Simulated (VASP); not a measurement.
Crystal: CrO2.

```
CELL_PARAMETERS angstrom
4.42100 0.00000 0.00000
0.00000 4.42100 0.00000
0.00000 0.00000 2.91700
ATOMIC_POSITIONS crystal
Cr 0.00000 0.00000 0.00000
Cr 0.50000 0.50000 0.50000
O 0.30100 0.30100 0.00000
O 0.19900 0.80100 0.50000
O 0.69900 0.69900 0.00000
O 0.80100 0.19900 0.50000
```

Base run:

```yaml
Program: VASP 6.6.1
Functional: PBE
Potentials_or_basis: VASP PAW PBE potentials, release 64 (Cr_pv, O)
Cutoff: 520 eV
k_mesh: 6 × 6 × 9
Occupations: fermi-dirac, width 0.05 eV
Spin: collinear spin, antiferromagnetic start
Starting_moments: "[3.0, -3.0, 0.0, 0.0, 0.0, 0.0] μB"
Hubbard_terms: Cr d U = 3.5 eV
```

Its results: band gap on the k mesh 0.15 eV (least direct gap 0.63 eV); pressure 10.0 GPa; largest force 0.319 eV/Å.

Problem. The run is repeated on the same cell with these changes: spin from collinear spin, antiferromagnetic start to no spin polarisation; further incar settings from ALGO = Normal; EDIFF = 1e-06; NBANDS = 37 to ALGO = Normal; EDIFF = 1e-06; NBANDS = 33. What comes out?

Solution. Band gap on the k mesh zero (bands 24 and 25 overlap by 0.47 eV); pressure 0.9 GPa; largest force 0.668 eV/Å.

Caveats: the stress differs along the axes, from 8 to 14 GPa (at least some runs); the stress differs along the axes, from -8 to 6 GPa (at least some runs); U without spin polarisation on a metal has little footing (at least some runs).

A k mesh can miss the band edges.

Of two timed runs behind this (PBE+U single point; inputs of 6 atoms), the shorter took 69 s of wall time and the longer 1.7 min, on one MPI rank of Intel Xeon 6975P-C (Granite Rapids). Launch command: `mpirun -np 1 vasp_std > vasp.out`. The hosts were shared, so the times are rough.
